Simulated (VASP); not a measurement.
# Sn3TeS2 (P-4m2) in VASP: notebook

Runs on Sn3TeS2. Level: PBE. Tasks: single point.

All numbers are computed with VASP 6.6.1; they aren't measurements. Logs are shortened: lines on timing, memory, paths and dates and some standing lists are left out, and cuts for length are marked.

### 1 The cell of the first run

The structure is tetragonal, space group P-4m2 (No. 115). The conventional cell has a = 5.317 Å, b = 5.317 Å, c = 8.612 Å, α = 90.00°, β = 90.00°, γ = 90.00°. Sn (site symmetry 2mm) has 2 Sn at 2.79 to 3.04 Å and 4 S at 2.81 to 3.41 Å within 3.7 Å. Within 3.7 Å of Sn (site symmetry -4m2) lie 2 Sn at 2.79 Å. Te (site symmetry -4m2) has 4 S at 2.73 Å within 3.6 Å. Within 3.6 Å of S (site symmetry 2mm) lie 2 Te at 2.73 Å and 4 Sn at 2.81 to 3.41 Å.

The cell was generated, and may not be a known phase.

### 2 Single point, PBE

File INCAR:

```
ALGO     = Normal         # electronic algorithm
EDIFF    = 1E-6           # SCF threshold, eV
ENCUT    = 500            # plane-wave cutoff, eV
GGA      = PE             # functional
GGA_COMPAT= F            
ISIF     = 2              # what is computed and relaxed
ISMEAR   = 0              # smearing method
LASPH    = T              # aspherical terms in the spheres
LCHARG   = T              # write CHGCAR
LELF     = T              # ELF
LREAL    = F              # projectors in reciprocal space
LVHAR    = T            
LWAVE    = F              # write WAVECAR
NBANDS   = 39             # bands
NELM     = 120            # most SCF steps
PREC     = Accurate       # precision mode
SIGMA    = 0.15           # smearing width, eV
```

File KPOINTS:

```
k-points
0
Gamma
  3 3 2
```

File POSCAR:

```
Sn3TeS2
1.0
    5.3171782563      0.0000000000      0.0000000000
    0.0000000000      5.3171782563      0.0000000000
    0.0000000000      0.0000000000      8.6119143094
Sn Te S
3 1 2
Direct
    0.5000000000      0.5000000000      0.1765508055
    0.5000000000      0.5000000000      0.8234491945
    0.5000000000      0.5000000000      0.5000000000
    0.0000000000      0.0000000000      0.0000000000
    0.0000000000      0.5000000000      0.9294202047
    0.5000000000      0.0000000000      0.0705797953
```

Potentials or basis: VASP PAW PBE potentials, release 64 (Sn_d, Te, S).

On the command line:

```bash
cat potpaw_PBE.64/Sn_d/POTCAR potpaw_PBE.64/Te/POTCAR potpaw_PBE.64/S/POTCAR > POTCAR
mpirun -np 1 vasp_std > vasp.out
```

OUTCAR:

```text
EDIFF = 1E-6
   ENCUT = 500
   GGA = PE
   ISIF = 2
   ISMEAR = 0
   LASPH = T
   LREAL = F
   NELM = 120
   PREC = Accurate

 ion  position               nearest neighbor table
   1  0.500  0.500  0.177-   3 2.79   6 2.81   6 2.81   2 3.04
   2  0.500  0.500  0.823-   3 2.79   5 2.81   5 2.81   1 3.04
   3  0.500  0.500  0.500-   1 2.79   2 2.79
   4  0.000  0.000  0.000-   5 2.73   6 2.73   5 2.73   6 2.73
   5  0.000  0.500  0.929-   4 2.73   4 2.73   2 2.81   2 2.81
   6  0.500  0.000  0.071-   4 2.73   4 2.73   1 2.81   1 2.81

  LATTYP: Found a simple tetragonal cell.
 ALAT       =     5.3171782563
 C/A-ratio  =     1.6196399470

  Lattice vectors:

 A1 = (   5.3171782563,   0.0000000000,   0.0000000000)
 A2 = (   0.0000000000,   5.3171782563,   0.0000000000)
 A3 = (   0.0000000000,   0.0000000000,   8.6119143094)

Analysis of symmetry for initial positions (statically):
=====================================================================
 Subroutine PRICEL returns:
 Original cell was already a primitive cell.

 Routine SETGRP: Setting up the symmetry group for a
 simple tetragonal supercell.

 Subroutine GETGRP returns: Found  8 space group operations
 (whereof  8 operations were pure point group operations)
 out of a pool of 16 trial point group operations.

The static configuration has the point symmetry D_2d.

Analysis of symmetry for dynamics (positions and initial velocities):
=====================================================================
 Subroutine PRICEL returns:
 Original cell was already a primitive cell.

 Routine SETGRP: Setting up the symmetry group for a
 simple tetragonal supercell.

 Subroutine GETGRP returns: Found  8 space group operations
 (whereof  8 operations were pure point group operations)
 out of a pool of 16 trial point group operations.

The dynamic configuration has the point symmetry D_2d.

 Subroutine INISYM returns: Found  8 space group operations
 (whereof  8 operations are pure point group operations),
 and found     1 'primitive' translations

----------------------------------------------------------------------------------------

                                     Primitive cell

  volume of cell :     243.4794

  direct lattice vectors                    reciprocal lattice vectors
     5.317178256  0.000000000  0.000000000     0.188069678  0.000000000  0.000000000
     0.000000000  5.317178256  0.000000000     0.000000000  0.188069678  0.000000000
     0.000000000  0.000000000  8.611914309     0.000000000  0.000000000  0.116118201

  length of vectors
     5.317178256  5.317178256  8.611914309     0.188069678  0.188069678  0.116118201

  position of ions in fractional coordinates (direct lattice)
     0.500000000  0.500000000  0.176550805
     0.500000000  0.500000000  0.823449195
     0.500000000  0.500000000  0.500000000
     0.000000000  0.000000000  0.000000000
     0.000000000  0.500000000  0.929420205
     0.500000000  0.000000000  0.070579795

  ion indices of the primitive-cell ions
   primitive index   ion index
                 1           1
                 2           2
                 3           3
                 4           4
                 5           5
                 6           6

----------------------------------------------------------------------------------------

 KPOINTS: k-points

Automatic generation of k-mesh.
 Grid dimensions read from file:
 generate k-points for:    3    3    2

 Generating k-lattice:

  Cartesian coordinates                     Fractional coordinates (reciprocal lattice)
     0.062689893  0.000000000  0.000000000     0.333333333  0.000000000  0.000000000
     0.000000000  0.062689893  0.000000000     0.000000000  0.333333333  0.000000000
     0.000000000  0.000000000  0.058059101     0.000000000  0.000000000  0.500000000

  Length of vectors
     0.062689893  0.062689893  0.058059101

  Shift w.r.t. Gamma in fractional coordinates (k-lattice)
     0.000000000  0.000000000  0.000000000

 Subroutine IBZKPT returns following result:
 ===========================================

 Found      6 irreducible k-points:

 Following reciprocal coordinates:
            Coordinates               Weight
  0.000000  0.000000  0.000000      1.000000
  0.333333  0.000000  0.000000      4.000000
  0.333333  0.333333  0.000000      4.000000
  0.000000  0.000000  0.500000      1.000000
  0.333333  0.000000  0.500000      4.000000
  0.333333  0.333333  0.500000      4.000000
   k-points           NKPTS =      6   k-points in BZ     NKDIM =      6   number of bands    NBANDS=     39
   number of dos      NEDOS =    301   number of ions     NIONS =      6
   total plane-waves  NPLWV = 102400
   dimension x,y,z NGX =    40 NGY =   40 NGZ =   64
   dimension x,y,z NGXF=    80 NGYF=   80 NGZF=  128
   ions per type =               3   1   2
   NGX,Y,Z   is equivalent  to a cutoff of  12.51, 12.51, 12.35 a.u.
   NGXF,Y,Z  is equivalent  to a cutoff of  25.01, 25.01, 24.71 a.u.
 SYSTEM =  unknown system
   PREC   = accura    normal or accurate (medium, high low for compatibility)
   ISTART =      0    job   : 0-new  1-cont  2-samecut
   ICHARG =      2    charge: 1-file 2-atom 10-const
   ISPIN  =      1    spin polarized calculation?
   LNONCOLLINEAR =      F non collinear calculations
   LSORBIT =      F    spin-orbit coupling
   LASPH  =      T    aspherical Exc in radial PAW
   ENCUT  =  500.0 eV  36.75 Ry    6.06 a.u.   9.69  9.69 15.70*2*pi/ulx,y,z
   NELM   =    120;   NELMIN=  2; NELMDL= -5     # of ELM steps
   EDIFF  = 0.1E-05   stopping-criterion for ELM
   LREAL  =      F    real-space projection
   EDIFFG = 0.1E-04   stopping-criterion for IOM
   NSW    =      0    number of steps for IOM
   IBRION =     -1    ionic relax: 0-MD 1-quasi-New 2-CG
   NFREE  =      0    steps in history (QN), initial steepest desc. (CG)
   ISIF   =      2    stress and relaxation
   ISYM   =      2    0-nonsym 1-usesym 2-fastsym
   POTIM  = 0.5000    time-step for ionic-motion
   TEBEG  =    0.0;   TEEND  =   0.0 temperature during run
   PSTRESS=    0.0 pullay stress
   NELECT =      60.0000    total number of electrons
   NUPDOWN=      -1.0000    fix difference up-down
   EMIN   =  10.00;   EMAX   =-10.00  energy-range for DOS
   EFERMI =   0.00;   METHOD = LEGACY
   ISMEAR =     0;   SIGMA  =   0.15  broadening in eV -4-tet -1-fermi 0-gaus
   EFERMI_NEDOS =   21; number of points for ismear=-14 and -15
   IALGO  =     38    algorithm
   IMIX   =      4    mixing-type and parameters
     AMIX     =   0.40;   BMIX     =  1.00
     AMIX_MAG =   1.60;   BMIX_MAG =  1.00
  volume/ion in A,a.u.               =      40.58       273.85
  Fermi-wavevector in a.u.,A,eV,Ry     =   1.026371  1.939561 14.332897  1.053438
  Thomas-Fermi vector in A             =   2.160261
   LORBIT       =      0    0 simple, 1 ext, 2 COOP (PROOUT), +10 PAW based schemes
   GGA     = PE    functional components
   LHFCALC =     F    Hartree Fock is set to
   AEXX    =    0.0000 exact exchange contribution
   IVDW    =     0    specifies the selected vdW correction
   LEPSILON=     F    determine dielectric tensor
   LRPA    =     F    only Hartree local field effects (RPA)
 non-spin polarized calculation
 Gauss-broadening in eV      SIGMA  =   0.15
  energy-cutoff  :      500.00
  volume of cell :      243.48
 maximum number of plane-waves:      6194
 NGX is ok and might be reduce to    40

 number of electron      60.0000021 magnetization

 Free energy of the ion-electron system (eV)
  ---------------------------------------------------
  ext. energy  EPLUGINS =         0.00000000
  ---------------------------------------------------
  free energy    TOTEN  =       -20.48672278 eV

  energy without entropy =      -20.43492120  energy(sigma->0) =      -20.46082199

 E-fermi :   2.7805     XC(G=0):  -7.4867

 val. band max:        2.7352482281   @ k =   0.0000   0.0000   0.5000
 cond. band min:       3.0570729986   @ k =   0.3333   0.0000   0.0000
 fundamental gap:      0.3218247705
 Fermi energy:         2.7804945781

 k-point     1 :       0.0000    0.0000    0.0000
  band No.  band energies     occupation
      1     -19.3046      2.00000
      2     -19.0940      2.00000
      3     -19.0940      2.00000
      4     -19.0806      2.00000
      5     -19.0705      2.00000
      6     -19.0696      2.00000
[... 31 lines left out ...]
     38       6.7426      0.00000
     39       7.3646      0.00000

 k-point     2 :       0.3333    0.0000    0.0000
  band No.  band energies     occupation
      1     -19.3043      2.00000
      2     -19.0954      2.00000
      3     -19.0939      2.00000
      4     -19.0785      2.00000
      5     -19.0708      2.00000
      6     -19.0679      2.00000
[... 31 lines left out ...]
     38       7.0992      0.00000
     39       7.3334      0.00000

 k-point     3 :       0.3333    0.3333    0.0000
  band No.  band energies     occupation
      1     -19.3041      2.00000
      2     -19.0953      2.00000
      3     -19.0953      2.00000
      4     -19.0761      2.00000
      5     -19.0712      2.00000
      6     -19.0664      2.00000
[... 31 lines left out ...]
     38       6.1611      0.00000
     39       7.1261      0.00000

 k-point     4 :       0.0000    0.0000    0.5000
  band No.  band energies     occupation
      1     -19.1913      2.00000
      2     -19.1639      2.00000
      3     -19.1123      2.00000
      4     -19.1123      2.00000
      5     -19.0801      2.00000
      6     -19.0703      2.00000
[... 31 lines left out ...]
     38       6.7478      0.00000
     39       6.7989      0.00000

 k-point     5 :       0.3333    0.0000    0.5000
  band No.  band energies     occupation
      1     -19.1910      2.00000
      2     -19.1636      2.00000
      3     -19.1137      2.00000
      4     -19.1123      2.00000
      5     -19.0780      2.00000
      6     -19.0706      2.00000
[... 31 lines left out ...]
     38       7.3773      0.00000
     39       7.6257      0.00000

 k-point     6 :       0.3333    0.3333    0.5000
  band No.  band energies     occupation
      1     -19.1907      2.00000
      2     -19.1633      2.00000
      3     -19.1136      2.00000
      4     -19.1136      2.00000
      5     -19.0754      2.00000
      6     -19.0709      2.00000
[... 31 lines left out ...]
     38       7.5880      0.00000
     39       7.6482      0.00000

------------------------ aborting loop because EDIFF is reached ----------------------------------------

  FORCE on cell =-STRESS in cart. coord.  units (eV):
  Direction    XX          YY          ZZ          XY          YZ          ZX
  --------------------------------------------------------------------------------------
  -------------------------------------------------------------------------------------
  Total       -0.3535187     -0.3535187      0.1125158      0.0000000      0.0000000      0.0000000
  in kB       -2.3262739     -2.3262739      0.7403924      0.0000000      0.0000000      0.0000000
  external PRESSURE =      -1.3040518 kB  Pullay stress =       0.0000000 kB

 VOLUME and BASIS-vectors are now :
 -----------------------------------------------------------------------------
  energy-cutoff  :      500.00
  volume of cell :      243.48
      direct lattice vectors                 reciprocal lattice vectors
     5.317178256  0.000000000  0.000000000     0.188069678  0.000000000  0.000000000
     0.000000000  5.317178256  0.000000000     0.000000000  0.188069678  0.000000000
     0.000000000  0.000000000  8.611914309     0.000000000  0.000000000  0.116118201

 POSITION                                       TOTAL-FORCE (eV/Angst)
 -----------------------------------------------------------------------------------
      2.65859      2.65859      1.52044         0.000000     -0.000000     -0.041496
      2.65859      2.65859      7.09147         0.000000      0.000000      0.041496
      2.65859      2.65859      4.30596         0.000000     -0.000000     -0.000000
      0.00000      0.00000      0.00000        -0.000000      0.000000     -0.000000
      0.00000      2.65859      8.00409        -0.000000      0.000000      0.028308
      2.65859      0.00000      0.60783         0.000000      0.000000     -0.028308
 -----------------------------------------------------------------------------------
    total drift:                               -0.000000      0.000000      0.000000

  FREE ENERGIE OF THE ION-ELECTRON SYSTEM (eV)
  ---------------------------------------------------
  free  energy   TOTEN  =       -20.4867227786 eV

  energy  without entropy=      -20.4349211959  energy(sigma->0) =      -20.46082199
```

Run time: 2 min. Hardware: 1 thread of Intel Xeon (Emerald Rapids), shared host; peak memory 0.32 GiB.

Results:

- Free energy: -20.4867 eV
- Pressure: -0.1 GPa
- Largest force: 0.041 eV/Å
- Band gap on the k mesh: zero (bands 30 and 31 overlap by 0.38 eV)

Forces in eV/Å, atoms in the order of the input:
```
Sn   0.000  0.000 -0.041
Sn   0.000  0.000  0.041
Sn   0.000  0.000  0.000
Te   0.000  0.000  0.000
S    0.000  0.000  0.028
S    0.000  0.000 -0.028
```

Stress tensor (GPa, compression positive):
```
-0.23  0.00  0.00
 0.00 -0.23  0.00
 0.00  0.00  0.07
```

Caveat: the k points lie up to 0.39 Å⁻¹ apart; semilocal functionals underestimate gaps, and a narrow one can read as zero; spin-orbit coupling is left out, which moves the levels of the heavy elements.

### 3 Single point, PBE

This run uses another cell than the first one, of 29.40 Å³/atom.

File INCAR:

```
ALGO = Normal
EDIFF = 1E-6
ENCUT = 500
GGA = PE
GGA_COMPAT = F
ISIF = 2
ISMEAR = 0
LASPH = T
LCHARG = F
LREAL = F
LWAVE = F
NBANDS = 39
NELM = 120
PREC = Accurate
SIGMA = 0.15
```

KPOINTS is that of step 2.

File POSCAR:

```
Sn3TeS2
1.0
    4.2458277269      0.0000000000      0.0000000000
    0.0000000000      4.2458277269      0.0000000000
    0.0000000000      0.0000000000      9.7860316484
Sn Te S
3 1 2
Direct
    0.5000000000      0.0000000000      0.6360294535
    0.0000000000      0.5000000000      0.3639705465
    0.5000000000      0.5000000000      0.0000000000
    0.0000000000      0.0000000000      0.0000000000
    0.5000000000      0.0000000000      0.3685308861
    0.0000000000      0.5000000000      0.6314691139
```

Potentials or basis: VASP PAW PBE potentials, release 64 (Sn_d, Te, S).

On the command line:

```bash
cat potpaw_PBE.64/Sn_d/POTCAR potpaw_PBE.64/Te/POTCAR potpaw_PBE.64/S/POTCAR > POTCAR
mpirun -np 1 vasp_std > vasp.out
```

Run time: 35 s. Hardware: 1 thread of Intel Xeon 8481C, shared host; peak memory 0.26 GiB.

The run converged. Its results:

| Item | Value |
| --- | --- |
| Free energy | -24.4437 eV |
| Pressure | 0.2 GPa |
| Largest force | 0.049 eV/Å |
| Band gap on the k mesh | 0.29 eV |

Forces in eV/Å, atoms in the order of the input:
```
Sn   0.000  0.000  0.049
Sn   0.000  0.000 -0.049
Sn   0.000  0.000  0.000
Te   0.000  0.000  0.000
S    0.000  0.000 -0.012
S    0.000  0.000  0.012
```

Stress tensor (GPa, compression positive):
```
0.13 0.00 0.00
0.00 0.13 0.00
0.00 0.00 0.42
```

Levels at points of the mesh, in eV from the valence-band top:
```tsv
k point	band 27	band 28	band 29	band 30	band 31	band 32	band 33	band 34
(0.00, 0.00, 0.00)	-2.31	-2.13	-2.13	-0.98	2.13	3.53	3.76	4.10
(0.00, 0.00, 0.50)	-1.98	-1.98	-1.37	-0.98	1.85	2.35	3.43	4.08
```

Caveat: the k points lie up to 0.49 Å⁻¹ apart; semilocal functionals underestimate gaps, and a narrow one can read as zero; spin-orbit coupling is left out, which moves the levels of the heavy elements.

The gap in the log of VASP goes by the Fermi energy; the results here count the filled bands.